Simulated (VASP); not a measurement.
Here is a VASP 6.6.1 calculation.

The input POSCAR:

```
ZrO2
1.0
    3.4929976829      0.0000000000      0.0000000000
    0.0000000000      3.4929976829      0.0000000000
    0.0000000000      0.0000000000      5.3103517574
Zr O
2 4
Direct
    0.0000000000      0.0000000000      0.0000000000
    0.5000000000      0.5000000000      0.5000000000
    0.0000000000      0.5000000000      0.3004877185
    0.0000000000      0.5000000000      0.8004877185
    0.5000000000      0.0000000000      0.6995122815
    0.5000000000      0.0000000000      0.1995122815
```

INCAR.step1

```
ALGO = Normal
EDIFF = 1E-5
ENCUT = 660
GGA = PE
GGA_COMPAT = False
ISMEAR = 0
LASPH = True
LCHARG = False
LREAL = False
LWAVE = True
NBANDS = 33
NELM = 120
PREC = Accurate
SIGMA = 0.01
```

Contents of INCAR.step2:

```
ALGO = Normal
EDIFF = 1E-6
ENCUT = 660
GGA_COMPAT = False
ISIF = 2
ISMEAR = 0
ISTART = 1
LASPH = True
LCHARG = False
LMIXTAU = True
LREAL = False
LWAVE = False
METAGGA = R2SCAN
NBANDS = 33
NELM = 120
PREC = Accurate
SIGMA = 0.01
```

KPOINTS

```
k-points
0
Gamma
  8 8 6
```

Potentials or basis: VASP PAW PBE potentials, release 64 (Zr_sv, O).

Launch:

```sh
$ cat potpaw_PBE.64/Zr_sv/POTCAR potpaw_PBE.64/O/POTCAR > POTCAR
$ cp INCAR.step1 INCAR
$ mpirun -np 1 vasp_std > vasp.out
$ cp INCAR.step2 INCAR
$ mpirun -np 1 vasp_std > vasp.out
```

What does it give for the pressure?

12.8 GPa.

Predict the largest force.

0.034 eV/Å.

What does it give for the band gap on the k mesh?

4.83 eV (least direct gap 4.91 eV).

Stress tensor (GPa, compression positive):
```
19.20  0.00  0.00
 0.00 19.20  0.00
 0.00  0.00  0.13
```

Caveat: the cell differs from its parent crystal (epitaxial xy strain -3.0%); the stress differs along the axes, from 0 to 19 GPa; the PAW data sets were made with another functional, which shifts forces and pressure a little. A k mesh can miss the band edges.

Run time: the r2SCAN single point behind this (6 atoms in its input) needed 14 min (wall time) on one MPI rank of virtual AMD Turin. The host was shared with other jobs.
